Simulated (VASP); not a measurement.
# C (P2_1) in VASP: single point with LDA

Aim: the single point of C with LDA.

Everything below comes from runs of VASP 6.6.1. Logs are shortened: lines on timing, memory, paths and dates and some standing lists are left out, and cuts for length are marked.

## 1. The cell of the first run

The structure is monoclinic, space group P2_1 (No. 4). The conventional cell has a = 2.490 Å, b = 8.214 Å, c = 2.490 Å, α = 90.00°, β = 120.00°, γ = 90.00°. Within 2.0 Å of C (site symmetry 1) lie 4 C at 1.51 to 1.54 Å. Within 2.0 Å of C (site symmetry 1) lie 4 C at 1.51 to 1.55 Å. C (site symmetry 1) has 4 C at 1.51 to 1.56 Å within 2.0 Å. Within 2.0 Å of C (site symmetry 1) lie 4 C at 1.51 to 1.56 Å.

## 2. Single point, LDA (atoms displaced along several vibrational modes)

INCAR

```
PREC = Accurate
ENCUT = 520
EDIFF = 1E-7
ISMEAR = 0
SIGMA = 0.05
LREAL = F
LASPH = T
NELM = 80
ALGO = Normal
ISIF = 2
LWAVE = F
LCHARG = T
LELF = T
LVHAR = T
NBANDS = 26
```

KPOINTS

```
Automatic mesh
0
Gamma
  12 12 4
```

POSCAR

```
C
1.0
    2.4896249417      0.0000000000      0.0000000000
   -1.2448124708      2.1560784454      0.0000000000
    0.0000000000      0.0000000000      8.2142660865
C
8
Direct
   -0.0541701867     -0.0396553290      0.0929365318
    0.0541701867      0.0396553290      0.5929365318
    0.0541701867      0.0396553290      0.4070634682
   -0.0541701867     -0.0396553290      0.9070634682
    0.2884516314      0.6338109805      0.1555443640
    0.7115483686      0.3661890195      0.6555443640
    0.3782150353      0.6995223528      0.3444556360
    0.6217849647      0.3004776472      0.8444556360
```

Potentials or basis: VASP PAW LDA potentials, release 64 (C).

On the command line:

```console
> cat potpaw_LDA.64/C/POTCAR > POTCAR
> mpirun -np 1 vasp_std > vasp.out
```

OUTCAR:

```text
PREC = Accurate
   ENCUT = 520
   EDIFF = 1E-7
   ISMEAR = 0
   LREAL = F
   LASPH = T
   NELM = 80
   ISIF = 2

 ion  position               nearest neighbor table
   1  0.946  0.960  0.093-   5 1.51   4 1.53   5 1.53   5 1.54
   2  0.054  0.040  0.593-   6 1.51   3 1.53   6 1.53   6 1.54
   3  0.054  0.040  0.407-   7 1.51   7 1.52   2 1.53   7 1.55
   4  0.946  0.960  0.907-   8 1.51   8 1.52   1 1.53   8 1.55
   5  0.288  0.634  0.156-   1 1.51   1 1.53   1 1.54   7 1.56
   6  0.712  0.366  0.656-   2 1.51   2 1.53   2 1.54   8 1.56
   7  0.378  0.700  0.344-   3 1.51   3 1.52   3 1.55   5 1.56
   8  0.622  0.300  0.844-   4 1.51   4 1.52   4 1.55   6 1.56

  LATTYP: Found a hexagonal cell.
 ALAT       =     2.4896249417
 C/A-ratio  =     3.2993990175

  Lattice vectors:

 A1 = (   2.4896249417,   0.0000000000,   0.0000000000)
 A2 = (  -1.2448124708,   2.1560784454,   0.0000000000)
 A3 = (   0.0000000000,   0.0000000000,   8.2142660865)

Analysis of symmetry for initial positions (statically):
=====================================================================
 Subroutine PRICEL returns:
 Original cell was already a primitive cell.

 Routine SETGRP: Setting up the symmetry group for a
 hexagonal supercell.

 Subroutine GETGRP returns: Found  2 space group operations
 (whereof  1 operations were pure point group operations)
 out of a pool of 24 trial point group operations.

The static configuration has the point symmetry C_1 .
 The point group associated with its full space group is C_2 .

Analysis of symmetry for dynamics (positions and initial velocities):
=====================================================================
 Subroutine PRICEL returns:
 Original cell was already a primitive cell.

 Routine SETGRP: Setting up the symmetry group for a
 hexagonal supercell.

 Subroutine GETGRP returns: Found  2 space group operations
 (whereof  1 operations were pure point group operations)
 out of a pool of 24 trial point group operations.

The dynamic configuration has the point symmetry C_1 .
 The point group associated with its full space group is C_2 .

 Subroutine INISYM returns: Found  2 space group operations
 (whereof  1 operations are pure point group operations),
 and found     1 'primitive' translations

----------------------------------------------------------------------------------------

                                     Primitive cell

  volume of cell :      44.0928

  direct lattice vectors                    reciprocal lattice vectors
     2.489624942  0.000000000  0.000000000     0.401666927  0.231902508  0.000000000
    -1.244812471  2.156078445  0.000000000     0.000000000  0.463805017  0.000000000
     0.000000000  0.000000000  8.214266087     0.000000000  0.000000000  0.121739421

  length of vectors
     2.489624942  2.489624942  8.214266087     0.463805017  0.463805017  0.121739421

  position of ions in fractional coordinates (direct lattice)
     0.945829813  0.960344671  0.092936532
     0.054170187  0.039655329  0.592936532
     0.054170187  0.039655329  0.407063468
     0.945829813  0.960344671  0.907063468
     0.288451631  0.633810981  0.155544364
     0.711548369  0.366189019  0.655544364
     0.378215035  0.699522353  0.344455636
     0.621784965  0.300477647  0.844455636

  ion indices of the primitive-cell ions
   primitive index   ion index
                 1           1
                 2           2
                 3           3
                 4           4
                 5           5
                 6           6
                 7           7
                 8           8

----------------------------------------------------------------------------------------

 KPOINTS: Automatic mesh

Automatic generation of k-mesh.
 Grid dimensions read from file:
 generate k-points for:   12   12    4

 Generating k-lattice:

  Cartesian coordinates                     Fractional coordinates (reciprocal lattice)
     0.033472244  0.019325209  0.000000000     0.083333333 -0.000000000  0.000000000
     0.000000000  0.038650418  0.000000000     0.000000000  0.083333333  0.000000000
     0.000000000  0.000000000  0.030434855     0.000000000  0.000000000  0.250000000

  Length of vectors
     0.038650418  0.038650418  0.030434855

  Shift w.r.t. Gamma in fractional coordinates (k-lattice)
     0.000000000  0.000000000  0.000000000

 Subroutine IBZKPT returns following result:
 ===========================================

 Found    222 irreducible k-points:

 Following reciprocal coordinates:
            Coordinates               Weight
  0.000000  0.000000  0.000000      1.000000
  0.083333  0.000000  0.000000      2.000000
  0.000000  0.083333  0.000000      2.000000
 -0.083333  0.083333  0.000000      2.000000
  0.166667  0.000000  0.000000      2.000000
  0.000000  0.166667  0.000000      2.000000
[... 16 lines left out ...]
  0.166667  0.083333  0.000000      2.000000
 -0.083333  0.250000  0.000000      2.000000
 [... further k-points ...]
   k-points           NKPTS =    222   k-points in BZ     NKDIM =    222   number of bands    NBANDS=     26
   number of dos      NEDOS =    301   number of ions     NIONS =      8
   total plane-waves  NPLWV =  25600
   dimension x,y,z NGX =    20 NGY =   20 NGZ =   64
   dimension x,y,z NGXF=    40 NGYF=   40 NGZF=  128
   ions per type =               8
   NGX,Y,Z   is equivalent  to a cutoff of  13.36, 13.36, 12.95 a.u.
   NGXF,Y,Z  is equivalent  to a cutoff of  26.71, 26.71, 25.91 a.u.
 SYSTEM =  unknown system
   PREC   = accura    normal or accurate (medium, high low for compatibility)
   ISTART =      0    job   : 0-new  1-cont  2-samecut
   ICHARG =      2    charge: 1-file 2-atom 10-const
   ISPIN  =      1    spin polarized calculation?
   LNONCOLLINEAR =      F non collinear calculations
   LSORBIT =      F    spin-orbit coupling
   LASPH  =      T    aspherical Exc in radial PAW
   ENCUT  =  520.0 eV  38.22 Ry    6.18 a.u.   4.63  4.63 15.27*2*pi/ulx,y,z
   NELM   =     80;   NELMIN=  2; NELMDL= -5     # of ELM steps
   EDIFF  = 0.1E-06   stopping-criterion for ELM
   LREAL  =      F    real-space projection
   EDIFFG = 0.1E-05   stopping-criterion for IOM
   NSW    =      0    number of steps for IOM
   IBRION =     -1    ionic relax: 0-MD 1-quasi-New 2-CG
   NFREE  =      0    steps in history (QN), initial steepest desc. (CG)
   ISIF   =      2    stress and relaxation
   ISYM   =      2    0-nonsym 1-usesym 2-fastsym
   POTIM  = 0.5000    time-step for ionic-motion
   TEBEG  =    0.0;   TEEND  =   0.0 temperature during run
   PSTRESS=    0.0 pullay stress
   NELECT =      32.0000    total number of electrons
   NUPDOWN=      -1.0000    fix difference up-down
   EMIN   =  10.00;   EMAX   =-10.00  energy-range for DOS
   EFERMI =   0.00;   METHOD = LEGACY
   ISMEAR =     0;   SIGMA  =   0.05  broadening in eV -4-tet -1-fermi 0-gaus
   EFERMI_NEDOS =   21; number of points for ismear=-14 and -15
   IALGO  =     38    algorithm
   IMIX   =      4    mixing-type and parameters
     AMIX     =   0.40;   BMIX     =  1.00
     AMIX_MAG =   1.60;   BMIX_MAG =  1.00
  volume/ion in A,a.u.               =       5.51        37.19
  Fermi-wavevector in a.u.,A,eV,Ry     =   1.471191  2.780148 29.448492  2.164403
  Thomas-Fermi vector in A             =   2.586357
   LORBIT       =      0    0 simple, 1 ext, 2 COOP (PROOUT), +10 PAW based schemes
   GGA     = CA    functional components
   LHFCALC =     F    Hartree Fock is set to
   AEXX    =    0.0000 exact exchange contribution
   IVDW    =     0    specifies the selected vdW correction
   LEPSILON=     F    determine dielectric tensor
   LRPA    =     F    only Hartree local field effects (RPA)
 non-spin polarized calculation
 Gauss-broadening in eV      SIGMA  =   0.05
  energy-cutoff  :      520.00
  volume of cell :       44.09
 maximum number of plane-waves:      1204
   NGX =  9   NGY =  9   NGZ = 31

 number of electron      31.9999998 magnetization

 Free energy of the ion-electron system (eV)
  ---------------------------------------------------
  ext. energy  EPLUGINS =         0.00000000
  ---------------------------------------------------
  free energy    TOTEN  =       -80.57029913 eV

  energy without entropy =      -80.57029913  energy(sigma->0) =      -80.57029913

 E-fermi :  10.4653     XC(G=0): -13.6413

 val. band max:       10.2622896231   @ k =   0.0000   0.0000   0.0000
 cond. band min:      14.8164110745   @ k =   0.4167   0.0000   0.0000
 fundamental gap:      4.5541214514
 Fermi energy:        10.4653194344

 k-point     1 :       0.0000    0.0000    0.0000
  band No.  band energies     occupation
      1     -11.5672      2.00000
      2      -9.9002      2.00000
      3      -9.7791      2.00000
      4      -5.6815      2.00000
      5      -3.5162      2.00000
      6       3.3308      2.00000
[... 18 lines left out ...]
     25      18.7710      0.00000
     26      19.3384      0.00000

 k-point     2 :       0.0833    0.0000    0.0000
  band No.  band energies     occupation
      1     -11.3922      2.00000
      2      -9.7277      2.00000
      3      -9.6072      2.00000
      4      -5.5271      2.00000
      5      -3.3497      2.00000
      6       3.4209      2.00000
[... 18 lines left out ...]
     25      19.1532      0.00000
     26      19.5606      0.00000

 k-point     3 :       0.0000    0.0833    0.0000
  band No.  band energies     occupation
      1     -11.3922      2.00000
      2      -9.7277      2.00000
      3      -9.6073      2.00000
      4      -5.5271      2.00000
      5      -3.3498      2.00000
      6       3.4208      2.00000
[... 572 lines left out ...]
 k-point    23 :       0.1667    0.0833    0.0000
  band No.  band energies     occupation
      1     -10.3480      2.00000
      2      -8.7002      2.00000
      3      -8.5840      2.00000
      4      -4.6091      2.00000
      5      -2.3917      2.00000
      6       3.1354      2.00000
[... 18 lines left out ...]
     25      20.4687      0.00000
     26      21.2608      0.00000

 k-point    24 :      -0.0833    0.2500    0.0000
  band No.  band energies     occupation
      1     -10.3480      2.00000
      2      -8.6999      2.00000
      3      -8.5842      2.00000
      4      -4.6083      2.00000
      5      -2.3938      2.00000
      6       3.1388      2.00000
[... 18 lines left out ...]
     25      20.4186      0.00000
     26      21.1962      0.00000

 [... further k-points ...]

------------------------ aborting loop because EDIFF is reached ----------------------------------------

  FORCE on cell =-STRESS in cart. coord.  units (eV):
  Direction    XX          YY          ZZ          XY          YZ          ZX
  --------------------------------------------------------------------------------------
  -------------------------------------------------------------------------------------
  Total        0.4235304      0.4289246      0.6147976     -0.2710479      0.0000000      0.0000000
  in kB       15.3896193     15.5856256     22.3396058     -9.8489377      0.0000000      0.0000000
  external PRESSURE =      17.7716169 kB  Pullay stress =       0.0000000 kB

 VOLUME and BASIS-vectors are now :
 -----------------------------------------------------------------------------
  energy-cutoff  :      520.00
  volume of cell :       44.09
      direct lattice vectors                 reciprocal lattice vectors
     2.489624942  0.000000000  0.000000000     0.401666927  0.231902508  0.000000000
    -1.244812471  2.156078445  0.000000000     0.000000000  0.463805017  0.000000000
     0.000000000  0.000000000  8.214266087     0.000000000  0.000000000  0.121739421

 POSITION                                       TOTAL-FORCE (eV/Angst)
 -----------------------------------------------------------------------------------
      1.15931      2.07058      0.76341         0.636843      0.593387      0.005394
      0.08550      0.08550      4.87054        -0.636843     -0.593387      0.005394
      0.08550      0.08550      3.34373        -0.549525     -0.593038     -0.007560
      1.15931      2.07058      7.45086         0.549525      0.593038     -0.007560
     -0.07084      1.36655      1.27768         0.417864      0.477859      0.043893
      1.31565      0.78953      5.38482        -0.417864     -0.477859      0.043893
      0.07084      1.50823      2.82945        -0.537774     -0.477974     -0.041727
      1.17397      0.64785      6.93658         0.537774      0.477974     -0.041727
 -----------------------------------------------------------------------------------
    total drift:                               -0.000000     -0.000000      0.000015

  FREE ENERGIE OF THE ION-ELECTRON SYSTEM (eV)
  ---------------------------------------------------
  free  energy   TOTEN  =       -80.5702991327 eV

  energy  without entropy=      -80.5702991327  energy(sigma->0) =      -80.57029913
```

Run time: 86 s. Hardware: 1 thread of Intel Xeon 6975P-C (Granite Rapids), shared host; peak memory 0.26 GiB.

Results:

```
Free energy            : -80.5703 eV
Pressure               : 1.8 GPa
Largest force          : 0.870 eV/Å
Band gap on the k mesh : 4.55 eV (least direct gap 5.36 eV)
```

Forces on the atoms (eV/Å):
```
C    0.637  0.593  0.005
C   -0.637 -0.593  0.005
C   -0.550 -0.593 -0.008
C    0.550  0.593 -0.008
C    0.418  0.478  0.044
C   -0.418 -0.478  0.044
C   -0.538 -0.478 -0.042
C    0.538  0.478 -0.042
```

Stress tensor (GPa, compression positive):
```
 1.54 -0.98  0.00
-0.98  1.56  0.00
 0.00  0.00  2.23
```

Caveat: the cell differs from its parent crystal (atoms displaced along several vibrational modes).
